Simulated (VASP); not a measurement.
# Zn3CdSi4P8 (P1) in VASP: single point with PBEsol

Aim: the single point of Zn3CdSi4P8 with PBEsol.

All numbers are computed with VASP 6.6.1; they aren't measurements. Logs are shortened: lines on timing, memory, paths and dates and some standing lists are left out, and cuts for length are marked.

### 1 The cell of the first run

The typed cell holds 64 atoms: a = 10.851 Å, b = 10.851 Å, c = 10.459 Å, α = 90.00°, β = 90.00°, γ = 90.00°.

### 2 Single point, PBEsol

INCAR reads:

```
SYSTEM = Zn3CdSi4P8
PREC = Accurate
ENCUT = 520
EDIFF = 1E-6
ISMEAR = -1
SIGMA = 0.05
LREAL = Auto
LASPH = .TRUE.
NELM = 60
ALGO = Normal
ISIF = 2
LWAVE = .FALSE.
LCHARG = .FALSE.
GGA = PS
NBANDS = 246
ISYM = 0
```

KPOINTS reads:

```
Automatic mesh
0
Gamma
  1 1 1
  0.25 0.25 0.25
```

POSCAR reads:

```
Zn3CdSi4P8
1.0
   10.8508350000     -0.0000550000     -0.0000170000
   -0.0000550000     10.8508350000     -0.0000170000
   -0.0000160000     -0.0000160000     10.4590440000
Zn Cd Si P
12 4 16 32
Direct
    0.0014260000      0.0008360000      0.9980740000
    0.0005310000      0.4989660000      0.9999240000
    0.4996560000      0.4996930000      0.9986220000
    0.9983730000      0.2496910000      0.2515070000
    0.5009260000      0.2497660000      0.2512820000
    0.2533470000      0.5031650000      0.7508120000
    0.7495100000      0.9992580000      0.7495560000
    0.7485020000      0.4996390000      0.7478270000
    0.2526080000      0.2481920000      0.4962180000
    0.2494810000      0.7490910000      0.5011290000
    0.7566920000      0.2491660000      0.5014710000
    0.7505340000      0.7499610000      0.5015830000
    0.5036210000      0.0011080000      0.0044110000
    0.9999810000      0.7491230000      0.2492460000
    0.5024540000      0.7507260000      0.2463100000
    0.2475920000      0.0012540000      0.7497020000
    0.0002200000      0.9994890000      0.5003140000
    0.0004160000      0.4982060000      0.5022300000
    0.5011330000      0.9982830000      0.4991630000
    0.5010040000      0.5032760000      0.4966580000
    0.2483950000      0.9992870000      0.2500120000
    0.2501000000      0.5011530000      0.2484340000
    0.7481680000      0.0032540000      0.2491170000
    0.7515590000      0.5003890000      0.2528030000
    0.2488000000      0.2499370000      0.0003600000
    0.2477000000      0.7477080000      0.0018050000
    0.7531220000      0.2492490000      0.9981250000
    0.7506130000      0.7501090000      0.9989810000
    0.0011760000      0.2477990000      0.7449390000
    0.9989760000      0.7486650000      0.7521660000
    0.4970260000      0.2480570000      0.7523710000
    0.4982330000      0.7473680000      0.7522200000
    0.1340350000      0.1253920000      0.1234760000
    0.1335970000      0.6261370000      0.1234310000
    0.6345190000      0.1255710000      0.1236440000
    0.6354210000      0.6234460000      0.1233360000
    0.1136850000      0.1239430000      0.6258120000
    0.1142320000      0.6245410000      0.6242650000
    0.6130470000      0.1275910000      0.6228700000
    0.6133420000      0.6256320000      0.6259500000
    0.3624650000      0.3732370000      0.1268350000
    0.3658050000      0.8750110000      0.1217730000
    0.8644410000      0.3766750000      0.1220750000
    0.8652540000      0.8750690000      0.1240440000
    0.3736810000      0.1155350000      0.3726860000
    0.3749220000      0.6145000000      0.3769790000
    0.8735750000      0.1136880000      0.3758160000
    0.8750490000      0.6139360000      0.3782700000
    0.1228630000      0.3863550000      0.3748850000
    0.1263030000      0.8882160000      0.3764370000
    0.6256680000      0.3877330000      0.3727400000
    0.6247480000      0.8857640000      0.3725970000
    0.1248370000      0.3591310000      0.8792030000
    0.1239840000      0.8627970000      0.8728250000
    0.6226510000      0.3595550000      0.8787220000
    0.6241000000      0.8627660000      0.8740540000
    0.3862690000      0.3757950000      0.6250350000
    0.3902780000      0.8738170000      0.6211200000
    0.8873010000      0.3747810000      0.6230420000
    0.8860740000      0.8740670000      0.6208860000
    0.3737750000      0.1386180000      0.8757110000
    0.3758010000      0.6374770000      0.8730880000
    0.8762850000      0.1352790000      0.8725240000
    0.8777660000      0.6378960000      0.8775380000
```

Potentials or basis: VASP PAW PBE potentials, release 64 (Zn, Cd, Si, P).

On the command line:

```console
$ cat potpaw_PBE.64/Zn/POTCAR potpaw_PBE.64/Cd/POTCAR potpaw_PBE.64/Si/POTCAR potpaw_PBE.64/P/POTCAR > POTCAR
$ mpirun -np 1 vasp_std > vasp.out
```

OUTCAR:

```text
SYSTEM = Zn3CdSi4P8
   PREC = Accurate
   ENCUT = 520
   EDIFF = 1E-6
   ISMEAR = -1
   LREAL = Auto
   LASPH = .TRUE.
   NELM = 60
   ISIF = 2
   GGA = PS
   ISYM = 0

 ion  position               nearest neighbor table
   1  0.001  0.001  0.998-  33 2.37  63 2.39  54 2.39  44 2.40
   2  0.001  0.499  1.000-  43 2.36  34 2.38  64 2.38  53 2.39
   3  0.500  0.500  0.999-  55 2.38  36 2.38  62 2.40  41 2.43
   4  0.998  0.250  0.252-  49 2.39  47 2.39  33 2.40  43 2.42
   5  0.501  0.250  0.251-  45 2.37  51 2.38  35 2.39  41 2.40
   6  0.253  0.503  0.751-  62 2.35  57 2.39  38 2.40  53 2.49
   7  0.750  0.999  0.750-  63 2.39  56 2.40  60 2.42  39 2.43
   8  0.749  0.500  0.748-  40 2.38  59 2.41  55 2.46  64 2.46
   9  0.253  0.248  0.496-  45 2.34  57 2.42  49 2.42  37 2.43
  10  0.249  0.749  0.501-  38 2.37  46 2.38  58 2.40  50 2.40
  11  0.757  0.249  0.501-  59 2.34  47 2.34  39 2.40  51 2.47
  12  0.751  0.750  0.502-  60 2.35  48 2.38  40 2.39  52 2.42
  13  0.504  0.001  0.004-  35 2.32  42 2.37  56 2.41  61 2.45  15 3.71
  14  1.000  0.749  0.249-  34 2.37  44 2.39  48 2.41  50 2.43
  15  0.502  0.751  0.246-  36 2.38  52 2.38  42 2.39  46 2.44  13 3.71
  16  0.248  0.001  0.750-  37 2.36  54 2.39  61 2.42  58 2.47
  17  0.000  0.999  0.500-  60 2.23  50 2.24  37 2.25  47 2.26
  18  0.000  0.498  0.502-  59 2.21  49 2.24  38 2.24  48 2.26
  19  0.501  0.998  0.499-  58 2.21  52 2.25  39 2.26  45 2.30
  20  0.501  0.503  0.497-  46 2.21  40 2.25  51 2.25  57 2.29
  21  0.248  0.999  0.250-  50 2.23  45 2.26  33 2.27  42 2.29
[... 41 lines left out ...]
  63  0.876  0.135  0.873-  27 2.25  29 2.26   1 2.39   7 2.39
  64  0.878  0.638  0.878-  30 2.21  28 2.24   2 2.38   8 2.46

IMPORTANT INFORMATION: All symmetrisations will be switched off!
NOSYMM: (Re-)initialisation of all symmetry stuff for point group C_1.

----------------------------------------------------------------------------------------

                                     Primitive cell

  volume of cell :    1231.4543

  direct lattice vectors                    reciprocal lattice vectors
    10.850835000 -0.000055000 -0.000017000     0.092158806  0.000000467  0.000000141
    -0.000055000 10.850835000 -0.000017000     0.000000467  0.092158806  0.000000141
    -0.000016000 -0.000016000 10.459044000     0.000000150  0.000000150  0.095611033

  length of vectors
    10.850835000 10.850835000 10.459044000     0.092158806  0.092158806  0.095611033

  position of ions in fractional coordinates (direct lattice)
     0.001426000  0.000836000  0.998074000
     0.000531000  0.498966000  0.999924000
     0.499656000  0.499693000  0.998622000
     0.998373000  0.249691000  0.251507000
     0.500926000  0.249766000  0.251282000
[... 189 lines left out ...]
   EFERMI =   0.00;   METHOD = LEGACY
   ISMEAR =    -1;   SIGMA  =   0.05  broadening in eV -4-tet -1-fermi 0-gaus
   EFERMI_NEDOS =   21; number of points for ismear=-14 and -15
   IALGO  =     38    algorithm
   IMIX   =      4    mixing-type and parameters
     AMIX     =   0.40;   BMIX     =  1.00
     AMIX_MAG =   1.60;   BMIX_MAG =  1.00
  volume/ion in A,a.u.               =      19.24       129.85
  Fermi-wavevector in a.u.,A,eV,Ry     =   1.140162  2.154593 17.687153  1.299969
  Thomas-Fermi vector in A             =   2.276864
   LORBIT       =      0    0 simple, 1 ext, 2 COOP (PROOUT), +10 PAW based schemes
   GGA     = PS    functional components
   LHFCALC =     F    Hartree Fock is set to
   AEXX    =    0.0000 exact exchange contribution
   IVDW    =     0    specifies the selected vdW correction
   LEPSILON=     F    determine dielectric tensor
   LRPA    =     F    only Hartree local field effects (RPA)
 non-spin polarized calculation
  energy-cutoff  :      520.00
  volume of cell :     1231.45
 maximum number of plane-waves:     33150
 NGX is ok and might be reduce to    84

 number of electron     415.9999891 magnetization

 Free energy of the ion-electron system (eV)
  ---------------------------------------------------
  ext. energy  EPLUGINS =         0.00000000
  ---------------------------------------------------
  free energy    TOTEN  =      -316.45628133 eV

  energy without entropy =     -316.45628127  energy(sigma->0) =     -316.45628130

 E-fermi :   5.2201     XC(G=0):  -9.9802

 val. band max:        4.3183514093   @ k =   0.2500   0.2500   0.2500
 cond. band min:       6.1298915830   @ k =  -0.2500  -0.2500   0.2500
 fundamental gap:      1.8115401736
 Fermi energy:         5.2201493783

 k-point     1 :       0.2500    0.2500    0.2500
  band No.  band energies     occupation
      1      -8.3631      2.00000
      2      -8.0089      2.00000
      3      -7.9810      2.00000
      4      -7.8844      2.00000
      5      -7.7042      2.00000
      6      -7.6680      2.00000
[... 212 lines left out ...]
    219       6.9779      0.00000
    220       7.0078      0.00000

 k-point     2 :      -0.2500   -0.2500    0.2500
  band No.  band energies     occupation
      1      -8.3627      2.00000
      2      -8.0090      2.00000
      3      -7.9792      2.00000
      4      -7.8917      2.00000
      5      -7.6982      2.00000
      6      -7.6627      2.00000
[... 212 lines left out ...]
    219       6.9673      0.00000
    220       7.0205      0.00000
 [bands above 220 left out]

------------------------ aborting loop because EDIFF is reached ----------------------------------------

  FORCE on cell =-STRESS in cart. coord.  units (eV):
  Direction    XX          YY          ZZ          XY          YZ          ZX
  --------------------------------------------------------------------------------------
  -------------------------------------------------------------------------------------
  Total        6.2872598      6.8538031      6.6091352     -3.4290022      0.4112760     -1.0332515
  in kB        8.1800071      8.9171053      8.5987815     -4.4612857      0.5350885     -1.3443065
  external PRESSURE =       8.5652979 kB  Pullay stress =       0.0000000 kB

 VOLUME and BASIS-vectors are now :
 -----------------------------------------------------------------------------
  energy-cutoff  :      520.00
  volume of cell :     1231.45
      direct lattice vectors                 reciprocal lattice vectors
    10.850835000 -0.000055000 -0.000017000     0.092158806  0.000000467  0.000000141
    -0.000055000 10.850835000 -0.000017000     0.000000467  0.092158806  0.000000141
    -0.000016000 -0.000016000 10.459044000     0.000000150  0.000000150  0.095611033

 POSITION                                       TOTAL-FORCE (eV/Angst)
 -----------------------------------------------------------------------------------
      0.01546      0.00906     10.43890        -0.108316     -0.098116      0.023101
      0.00572      5.41418     10.45824         0.051545     -0.048247     -0.079836
      5.42164      5.42204     10.44461        -0.074065     -0.121158      0.113389
     10.83316      2.70930      2.63050        -0.030297      0.063839     -0.110861
      5.43545      2.71014      2.62816         0.001303      0.092409     -0.017516
      2.74899      5.45973      7.85276        -0.280215     -0.371121     -0.008311
[... 56 lines left out ...]
      9.50840      1.46783      9.12575        -0.002253     -0.421472     -0.094327
      9.52444      6.92164      9.17818        -0.343512     -0.879499     -0.201533
 -----------------------------------------------------------------------------------
    total drift:                               -0.011592     -0.014822      0.001932

  FREE ENERGIE OF THE ION-ELECTRON SYSTEM (eV)
  ---------------------------------------------------
  free  energy   TOTEN  =      -316.4562813288 eV

  energy  without entropy=     -316.4562812685  energy(sigma->0) =     -316.45628130
```

Wall time 30 min (1 thread of Intel Xeon 8481C, shared host); peak memory 1.3 GiB.

What came out:

```yaml
Free_energy: -316.4563 eV
Pressure: 0.9 GPa
Largest_force: 2.066 eV/Å
Band_gap_on_the_k_mesh: 1.81 eV
```

Forces on the atoms (eV/Å):
```
Zn  -0.108 -0.098  0.023
Zn   0.052 -0.048 -0.080
Zn  -0.074 -0.121  0.113
Zn  -0.030  0.064 -0.111
Zn   0.001  0.092 -0.018
Zn  -0.280 -0.371 -0.008
Zn  -0.044  0.025 -0.143
Zn   0.042 -0.100  0.326
Zn  -0.220  0.260  0.260
Zn   0.040  0.091  0.004
Zn  -0.517  0.126 -0.110
Zn  -0.189  0.023 -0.068
Cd  -0.420 -0.074 -0.762
Cd  -0.061  0.229  0.419
Cd  -0.349 -0.263  0.273
Cd   0.664 -0.398 -0.007
Si  -0.037  0.219 -0.091
Si   0.080  0.287 -0.304
Si   0.069  0.504 -0.281
Si  -0.009 -0.555  0.520
Si   0.243  0.140 -0.384
Si  -0.173 -0.083  0.294
Si   0.223 -0.430 -0.058
Si  -0.042  0.084 -0.531
Si   0.227 -0.135  0.297
Si   0.274  0.465 -0.435
Si  -0.211 -0.067  0.210
Si  -0.150  0.052  0.169
Si  -0.103  0.365  0.659
Si   0.076  0.192 -0.596
Si   0.290  0.380 -0.439
Si   0.445  0.555 -0.537
P   -0.251 -0.154  0.249
P    0.738 -1.226 -0.561
P    1.131  1.387  1.032
P    0.898 -0.827 -0.770
P   -0.414  0.816 -1.403
P    0.286  0.037  0.297
P    0.391 -0.219  0.147
P    0.446 -0.078 -0.111
P    0.511  0.166 -0.179
P   -2.034 -0.075  0.265
P    0.356 -0.114  0.368
P   -0.801  1.061 -0.685
P    0.324 -0.090  0.116
P   -0.929 -0.163  0.127
P    0.224  0.303 -0.113
P   -0.682 -0.474  0.635
P    0.338 -0.384 -0.176
P    0.601  0.057  0.624
P    0.026 -0.666  0.331
P    1.032  0.619  0.884
P   -0.318  0.963 -0.825
P   -0.560 -0.539  1.031
P    0.153  0.707 -0.441
P    0.805 -0.434 -0.737
P   -0.246  0.076 -0.173
P   -0.158 -0.684 -0.070
P   -0.523 -0.002  0.433
P   -0.322 -0.072  0.537
P    0.016  0.576  0.229
P   -0.401 -0.677  0.630
P   -0.002 -0.421 -0.094
P   -0.344 -0.879 -0.202
```

Stress tensor (GPa, compression positive):
```
 0.82 -0.45 -0.13
-0.45  0.89  0.05
-0.13  0.05  0.86
```

Caveat: the PAW data sets were made with another functional, which shifts forces and pressure a little; a shifted mesh leaves out Γ, where band edges can lie. A k mesh can miss the band edges.
